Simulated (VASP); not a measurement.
Crystal: Ga2PdS2.

```
Ga Pd S
1.0
     1.93522   -7.14159    0.00000
     1.93522    7.14159    0.00000
     0.00000    0.00000    3.70832
Ga Pd S
2 1 2
Direct
  0.19939 0.80061 0.00000
  0.80061 0.19939 0.00000
  0.00000 0.00000 0.00000
  0.36177 0.63823 0.50000
  0.63823 0.36177 0.50000
```

The cell was generated, and may not be a known phase.

| Item | Value |
| --- | --- |
| Program | VASP 6.6.1 |
| Task | relaxation of cell and atoms |
| Functional | PBE |
| Potentials or basis | VASP PAW PBE potentials, release 64 (Ga_d, Pd, S) |
| Cutoff | 500 eV |
| k mesh | 3 × 3 × 3 |
| Occupations | gaussian, width 0.15 eV |
| Spin | no spin polarisation |

At the start: pressure -4.8 GPa; volume 20.50 Å³/atom.

Task: How do energy, volume and symmetry change on relaxing?

Result: Over 13 steps the energy falls by 269.5 meV/atom and the volume is 18.23 Å³/atom (-11.1 %); space group Cmmm (No. 65, to 0.1 Å) before and after.

The path:
```csv
step,energy change (eV),largest force (eV/Å),pressure (GPa),volume (Å³)
1,0.0000,2.2410,-4.77,102.50
2,-0.6216,1.6779,-1.51,93.71
3,-0.8026,0.6622,5.06,85.69
4,-0.8124,0.8768,3.45,87.19
5,-1.1000,0.3757,1.62,89.33
6,-1.2412,0.5340,1.01,92.21
7,-1.3198,0.0995,-1.21,95.00
8,-1.3240,0.0891,-0.89,94.45
9,-1.3283,0.1325,0.45,92.59
10,-1.3289,0.1202,0.05,93.09
11,-1.3315,0.1162,0.09,92.90
12,-1.3390,0.0966,0.09,92.32
13,-1.3473,0.0321,0.22,91.16
```

Final structure:
```
Ga Pd S
1.0
     1.72006   -7.42991    0.00000
     1.72006    7.42991    0.00000
     0.00000    0.00000    3.56648
Ga Pd S
2 1 2
Direct
  0.17245 0.82755 0.00000
  0.82755 0.17245 0.00000
  0.00000 0.00000 0.00000
  0.37838 0.62162 0.50000
  0.62162 0.37838 0.50000
```

Caveat: the k points lie up to 0.62 Å⁻¹ apart in the final cell, too coarse for converged energies and pressures of a metal; the relaxation stopped at a loose force limit of 0.08 eV/Å, so its end isn't a converged minimum.

Cost: the PBE cell relaxation behind this (5 atoms in its input) took 7.1 min on one MPI rank of Intel Xeon 8481C. The command was `mpirun -np 1 vasp_std > vasp.out`. The host was shared with other jobs.
